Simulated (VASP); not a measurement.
# TaTi4 (Pm-3m) in VASP: single point with PBE

Aim: the single point of TaTi4 with PBE.

All numbers are computed with VASP 6.6.1; they aren't measurements. Logs are shortened: lines on timing, memory, paths and dates and some standing lists are left out, and cuts for length are marked.

### Step 1. The cell of the first run

It takes space group Pm-3m (No. 221, cubic). The conventional cell has a = 4.750 Å, b = 4.750 Å, c = 4.750 Å, α = 90.00°, β = 90.00°, γ = 90.00°. Ti (site symmetry 4/mmm) has 2 Ta at 2.38 Å within 3.1 Å. Within 4.4 Å of Ti (site symmetry m-3m) lie 12 Ti at 3.36 Å and 8 Ta at 4.11 Å. Ta (site symmetry m-3m) has 6 Ti at 2.38 Å within 3.1 Å.

The cell was generated, and may not be a known phase.

### Step 2. Single point, PBE

INCAR

```
PREC = Accurate
ENCUT = 500
EDIFF = 1E-6
ISMEAR = 0
SIGMA = 0.2
LREAL = F
LASPH = T
NELM = 120
ALGO = Normal
ISIF = 2
LWAVE = F
LCHARG = T
GGA = PE
LELF = T
LVHAR = T
NBANDS = 38
GGA_COMPAT = F
```

KPOINTS

```
Automatic mesh
0
Gamma
  4 4 4
```

POSCAR

```
TaTi4
1.0
    4.7504283031      0.0000000000      0.0000000000
    0.0000000000      4.7504283031      0.0000000000
    0.0000000000      0.0000000000      4.7504283031
Ti Ta
4 1
Direct
    0.5000000000      0.0000000000      0.0000000000
    0.0000000000      0.5000000000      0.0000000000
    0.0000000000      0.0000000000      0.5000000000
    0.5000000000      0.5000000000      0.5000000000
    0.0000000000      0.0000000000      0.0000000000
```

Potentials or basis: VASP PAW PBE potentials, release 64 (Ti_sv, Ta_pv).

Started as:

```sh
$ cat potpaw_PBE.64/Ti_sv/POTCAR potpaw_PBE.64/Ta_pv/POTCAR > POTCAR
$ mpirun -np 1 vasp_std > vasp.out
```

OUTCAR:

```text
PREC = Accurate
   ENCUT = 500
   EDIFF = 1E-6
   ISMEAR = 0
   LREAL = F
   LASPH = T
   NELM = 120
   ISIF = 2
   GGA = PE

 ion  position               nearest neighbor table
   1  0.500  0.000  0.000-   5 2.38   5 2.38
   2  0.000  0.500  0.000-   5 2.38   5 2.38
   3  0.000  0.000  0.500-   5 2.38   5 2.38
   4  0.500  0.500  0.500-
   5  0.000  0.000  0.000-   1 2.38   2 2.38   3 2.38   3 2.38   2 2.38   1 2.38

  LATTYP: Found a simple cubic cell.
 ALAT       =     4.7504283031

  Lattice vectors:

 A1 = (   4.7504283031,   0.0000000000,   0.0000000000)
 A2 = (   0.0000000000,   4.7504283031,   0.0000000000)
 A3 = (   0.0000000000,   0.0000000000,   4.7504283031)

Analysis of symmetry for initial positions (statically):
=====================================================================
 Subroutine PRICEL returns:
 Original cell was already a primitive cell.

 Routine SETGRP: Setting up the symmetry group for a
 simple cubic supercell.

 Subroutine GETGRP returns: Found 48 space group operations
 (whereof 48 operations were pure point group operations)
 out of a pool of 48 trial point group operations.

The static configuration has the point symmetry O_h .

Analysis of symmetry for dynamics (positions and initial velocities):
=====================================================================
 Subroutine PRICEL returns:
 Original cell was already a primitive cell.

 Routine SETGRP: Setting up the symmetry group for a
 simple cubic supercell.

 Subroutine GETGRP returns: Found 48 space group operations
 (whereof 48 operations were pure point group operations)
 out of a pool of 48 trial point group operations.

The dynamic configuration has the point symmetry O_h .

 Subroutine INISYM returns: Found 48 space group operations
 (whereof 48 operations are pure point group operations),
 and found     1 'primitive' translations

----------------------------------------------------------------------------------------

                                     Primitive cell

  volume of cell :     107.2009

  direct lattice vectors                    reciprocal lattice vectors
     4.750428303  0.000000000  0.000000000     0.210507335  0.000000000  0.000000000
     0.000000000  4.750428303  0.000000000     0.000000000  0.210507335  0.000000000
     0.000000000  0.000000000  4.750428303     0.000000000  0.000000000  0.210507335

  length of vectors
     4.750428303  4.750428303  4.750428303     0.210507335  0.210507335  0.210507335

  position of ions in fractional coordinates (direct lattice)
     0.500000000  0.000000000  0.000000000
     0.000000000  0.500000000  0.000000000
     0.000000000  0.000000000  0.500000000
     0.500000000  0.500000000  0.500000000
     0.000000000  0.000000000  0.000000000

  ion indices of the primitive-cell ions
   primitive index   ion index
                 1           1
                 2           2
                 3           3
                 4           4
                 5           5

----------------------------------------------------------------------------------------

 KPOINTS: Automatic mesh

Automatic generation of k-mesh.
 Grid dimensions read from file:
 generate k-points for:    4    4    4

 Generating k-lattice:

  Cartesian coordinates                     Fractional coordinates (reciprocal lattice)
     0.052626834  0.000000000  0.000000000     0.250000000  0.000000000  0.000000000
     0.000000000  0.052626834  0.000000000     0.000000000  0.250000000  0.000000000
     0.000000000  0.000000000  0.052626834     0.000000000  0.000000000  0.250000000

  Length of vectors
     0.052626834  0.052626834  0.052626834

  Shift w.r.t. Gamma in fractional coordinates (k-lattice)
     0.000000000  0.000000000  0.000000000

 Subroutine IBZKPT returns following result:
 ===========================================

 Found     10 irreducible k-points:

 Following reciprocal coordinates:
            Coordinates               Weight
  0.000000  0.000000  0.000000      1.000000
  0.250000  0.000000  0.000000      6.000000
  0.500000  0.000000  0.000000      3.000000
  0.250000  0.250000  0.000000     12.000000
  0.500000  0.250000  0.000000     12.000000
  0.500000  0.500000  0.000000      3.000000
  0.250000  0.250000  0.250000      8.000000
  0.500000  0.250000  0.250000     12.000000
  0.500000  0.500000  0.250000      6.000000
  0.500000  0.500000  0.500000      1.000000
   k-points           NKPTS =     10   k-points in BZ     NKDIM =     10   number of bands    NBANDS=     38
   number of dos      NEDOS =    301   number of ions     NIONS =      5
   total plane-waves  NPLWV =  46656
   dimension x,y,z NGX =    36 NGY =   36 NGZ =   36
   dimension x,y,z NGXF=    72 NGYF=   72 NGZF=   72
   ions per type =               4   1
   NGX,Y,Z   is equivalent  to a cutoff of  12.60, 12.60, 12.60 a.u.
   NGXF,Y,Z  is equivalent  to a cutoff of  25.20, 25.20, 25.20 a.u.
 SYSTEM =  unknown system
   PREC   = accura    normal or accurate (medium, high low for compatibility)
   ISTART =      0    job   : 0-new  1-cont  2-samecut
   ICHARG =      2    charge: 1-file 2-atom 10-const
   ISPIN  =      1    spin polarized calculation?
   LNONCOLLINEAR =      F non collinear calculations
   LSORBIT =      F    spin-orbit coupling
   LASPH  =      T    aspherical Exc in radial PAW
   ENCUT  =  500.0 eV  36.75 Ry    6.06 a.u.   8.66  8.66  8.66*2*pi/ulx,y,z
   NELM   =    120;   NELMIN=  2; NELMDL= -5     # of ELM steps
   EDIFF  = 0.1E-05   stopping-criterion for ELM
   LREAL  =      F    real-space projection
   EDIFFG = 0.1E-04   stopping-criterion for IOM
   NSW    =      0    number of steps for IOM
   IBRION =     -1    ionic relax: 0-MD 1-quasi-New 2-CG
   NFREE  =      0    steps in history (QN), initial steepest desc. (CG)
   ISIF   =      2    stress and relaxation
   ISYM   =      2    0-nonsym 1-usesym 2-fastsym
   POTIM  = 0.5000    time-step for ionic-motion
   TEBEG  =    0.0;   TEEND  =   0.0 temperature during run
   PSTRESS=    0.0 pullay stress
   NELECT =      59.0000    total number of electrons
   NUPDOWN=      -1.0000    fix difference up-down
   EMIN   =  10.00;   EMAX   =-10.00  energy-range for DOS
   EFERMI =   0.00;   METHOD = LEGACY
   ISMEAR =     0;   SIGMA  =   0.20  broadening in eV -4-tet -1-fermi 0-gaus
   EFERMI_NEDOS =   21; number of points for ismear=-14 and -15
   IALGO  =     38    algorithm
   IMIX   =      4    mixing-type and parameters
     AMIX     =   0.40;   BMIX     =  1.00
     AMIX_MAG =   1.60;   BMIX_MAG =  1.00
  volume/ion in A,a.u.               =      21.44       144.69
  Fermi-wavevector in a.u.,A,eV,Ry     =   1.341609  2.535274 24.489338  1.799916
  Thomas-Fermi vector in A             =   2.469829
   LORBIT       =      0    0 simple, 1 ext, 2 COOP (PROOUT), +10 PAW based schemes
   GGA     = PE    functional components
   LHFCALC =     F    Hartree Fock is set to
   AEXX    =    0.0000 exact exchange contribution
   IVDW    =     0    specifies the selected vdW correction
   LEPSILON=     F    determine dielectric tensor
   LRPA    =     F    only Hartree local field effects (RPA)
 non-spin polarized calculation
 Gauss-broadening in eV      SIGMA  =   0.20
  energy-cutoff  :      500.00
  volume of cell :      107.20
 maximum number of plane-waves:      2800
 NGX is ok and might be reduce to    36

 number of electron      58.9999977 magnetization

 Free energy of the ion-electron system (eV)
  ---------------------------------------------------
  ext. energy  EPLUGINS =         0.00000000
  ---------------------------------------------------
  free energy    TOTEN  =       -38.04642643 eV

  energy without entropy =      -37.87507629  energy(sigma->0) =      -37.96075136

 E-fermi :   5.7493     XC(G=0): -10.5661

 val. band max:        5.6993707767   @ k =   0.5000   0.0000   0.0000
 cond. band min:       5.8165571464   @ k =   0.5000   0.2500   0.0000
 fundamental gap:      0.1171863697
 Fermi energy:         5.7493197671

 k-point     1 :       0.0000    0.0000    0.0000
  band No.  band energies     occupation
      1     -51.8096      2.00000
      2     -51.0927      2.00000
      3     -51.0779      2.00000
      4     -51.0779      2.00000
      5     -28.8465      2.00000
      6     -28.8465      2.00000
[... 30 lines left out ...]
     37       8.0200      0.00000
     38       8.0201      0.00000

 k-point     2 :       0.2500    0.0000    0.0000
  band No.  band energies     occupation
      1     -51.8096      2.00000
      2     -51.0918      2.00000
      3     -51.0817      2.00000
      4     -51.0779      2.00000
      5     -28.8395      2.00000
      6     -28.8395      2.00000
[... 30 lines left out ...]
     37       7.6612      0.00000
     38       7.6613      0.00000

 k-point     3 :       0.5000    0.0000    0.0000
  band No.  band energies     occupation
      1     -51.8095      2.00000
      2     -51.0887      2.00000
      3     -51.0878      2.00000
      4     -51.0779      2.00000
      5     -28.8323      2.00000
      6     -28.8323      2.00000
[... 30 lines left out ...]
     37       7.2778      0.00000
     38       7.4109      0.00000

 k-point     4 :       0.2500    0.2500    0.0000
  band No.  band energies     occupation
      1     -51.8095      2.00000
      2     -51.0911      2.00000
      3     -51.0833      2.00000
      4     -51.0799      2.00000
      5     -28.8324      2.00000
      6     -28.5117      2.00000
[... 30 lines left out ...]
     37       7.5684      0.00000
     38       7.6612      0.00000
[... 129 lines left out ...]
      4     -51.0833      2.00000
      5     -28.4943      2.00000
      6     -28.4835      2.00000
[... 30 lines left out ...]
     37       7.0702      0.00000
     38       7.1229      0.00000

 k-point     9 :       0.5000    0.5000    0.2500
  band No.  band energies     occupation
      1     -51.8094      2.00000
      2     -51.0887      2.00000
      3     -51.0887      2.00000
      4     -51.0857      2.00000
      5     -28.4798      2.00000
      6     -28.0278      2.00000
[... 30 lines left out ...]
     37       7.3097      0.00000
     38       7.3309      0.00000

 k-point    10 :       0.5000    0.5000    0.5000
  band No.  band energies     occupation
      1     -51.8094      2.00000
      2     -51.0887      2.00000
      3     -51.0887      2.00000
      4     -51.0887      2.00000
      5     -28.0287      2.00000
      6     -28.0287      2.00000
[... 30 lines left out ...]
     37       7.7049      0.00000
     38       7.7051      0.00000

------------------------ aborting loop because EDIFF is reached ----------------------------------------

  FORCE on cell =-STRESS in cart. coord.  units (eV):
  Direction    XX          YY          ZZ          XY          YZ          ZX
  --------------------------------------------------------------------------------------
  -------------------------------------------------------------------------------------
  Total        0.3864788      0.3864788      0.3864788      0.0000000      0.0000000     -0.0000000
  in kB        5.7761433      5.7761433      5.7761433      0.0000000      0.0000000     -0.0000000
  external PRESSURE =       5.7761433 kB  Pullay stress =       0.0000000 kB

 VOLUME and BASIS-vectors are now :
 -----------------------------------------------------------------------------
  energy-cutoff  :      500.00
  volume of cell :      107.20
      direct lattice vectors                 reciprocal lattice vectors
     4.750428303  0.000000000  0.000000000     0.210507335  0.000000000  0.000000000
     0.000000000  4.750428303  0.000000000     0.000000000  0.210507335  0.000000000
     0.000000000  0.000000000  4.750428303     0.000000000  0.000000000  0.210507335

 POSITION                                       TOTAL-FORCE (eV/Angst)
 -----------------------------------------------------------------------------------
      2.37521      0.00000      0.00000         0.000000      0.000000      0.000000
      0.00000      2.37521      0.00000         0.000000      0.000000      0.000000
      0.00000      0.00000      2.37521         0.000000      0.000000      0.000000
      2.37521      2.37521      2.37521         0.000000      0.000000      0.000000
      0.00000      0.00000      0.00000         0.000000      0.000000      0.000000
 -----------------------------------------------------------------------------------
    total drift:                                0.000000      0.000000     -0.000000

  FREE ENERGIE OF THE ION-ELECTRON SYSTEM (eV)
  ---------------------------------------------------
  free  energy   TOTEN  =       -38.0464264320 eV

  energy  without entropy=      -37.8750762909  energy(sigma->0) =      -37.96075136
```

It took 1.7 min on 1 thread of Intel Xeon 8481C, shared host; peak memory 0.21 GiB.

What came out:

```yaml
Free_energy: -38.0464 eV
Pressure: 0.6 GPa
Band_gap_on_the_k_mesh: zero (an odd number of electrons rules out a gap without spin polarisation)
```

Caveat: spin-orbit coupling is left out, which moves the levels of the heavy elements.

The gap in the log of VASP goes by the Fermi energy; the results here count the filled bands.